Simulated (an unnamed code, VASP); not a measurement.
# LiF: VASP beside the unnamed code

Contents of INCAR:

```
SYSTEM = LiF
  PREC = Accurate
  ENCUT = 520
  EDIFF = 1E-6
  ISMEAR = 0
  SIGMA = 0.05
  LREAL = .False.
  LASPH = .True.
  NELM = 80
  ALGO = Normal
  ISIF = 2
  LWAVE = .False.
  LCHARG = .True.
  LELF = .True.
  LVHAR = .True.
  NBANDS = 18
```

Contents of KPOINTS:

```
Automatic mesh
0
Gamma
  9 9 6
  0 0 0
```

Contents of POSCAR:

```
LiF
1.0
    2.9417759059      0.0000000000      0.0000000000
   -1.4708879530      2.5476526668      0.0000000000
    0.0000000000      0.0000000000      4.3102900574
Li F
2 2
Direct
    0.3333333333      0.6666666667      0.3839784076
    0.6666666667      0.3333333333      0.8839784076
    0.3333333333      0.6666666667      0.9910195924
    0.6666666667      0.3333333333      0.4910195924
```

Input for the unnamed code:

```yaml
crystal:
  lattice:
    - [2.9417759059, 0.0, 0.0]
    - [-1.470887953, 2.5476526668, 0.0]
    - [0.0, 0.0, 4.3102900574]
  atoms:
    - { symbol: Li, position: [0.3333333333, 0.6666666667, 0.3839784076] }
    - { symbol: Li, position: [0.6666666667, 0.3333333333, 0.8839784076] }
    - { symbol: F, position: [0.3333333333, 0.6666666667, 0.9910195924] }
    - { symbol: F, position: [0.6666666667, 0.3333333333, 0.4910195924] }
basis:
  ecutwfc: 520.0
kpoints:
  mp_grid: { grid: [9, 9, 6] }
hamiltonian:
  xc: lda
scf:
  occupations: { method: gaussian, width: 0.05 }
output:
  forces: true
  stress: true
  eigenvalues: true
```

Alike in both runs: task single point; functional LDA; k mesh 9 × 9 × 6; occupations gaussian, width 0.05 eV; no spin polarisation.

|  | VASP | unnamed code |
| --- | --- | --- |
| version | VASP 6.6.1 | unnamed code |
| potentials or method | VASP PAW LDA potentials, release 64 (Li_sv, F) | scalar-relativistic, plane waves, PAW |
| plane-wave cutoff (eV) | 520 | 520 |
| valence electrons in the cell | 20 | 20 |

The unnamed code gave:

| Item | Value |
| --- | --- |
| gap on the k mesh at the Fermi level (eV) | 8.58 |
| least direct gap on the mesh (eV) | 8.58 |
| rms of the force components (eV/Å) | 0.275 |

Q: What did VASP give for the same quantities?

A: gap on the k mesh at the Fermi level (eV): 8.56; least direct gap on the mesh (eV): 8.56; rms of the force components (eV/Å): 0.281.

LDA's correlation is that of Perdew and Zunger in VASP and of Perdew and Wang (1992) in the unnamed code. Atom by atom the forces differ by 0.006 eV/Å (rms over components).

Noted on VASP's run: the cutoff is under 1.25 times that of the potentials, so the pressure is a little rough.

How long it took:

- unnamed code: 0.72 s of wall time on 1 thread of an AMD EPYC 9R45 (Zen 5), started by `dft run input.yaml --threads 1 --pin off --max-ram 2048MiB --backend cpu --events-out ev --progress --plain --runs-dir out`.

Each time is that of a single run on a shared host, so it is rough. A run may also have computed things that aren't shown. The unnamed code was a development build. These times show the scale of the cost.
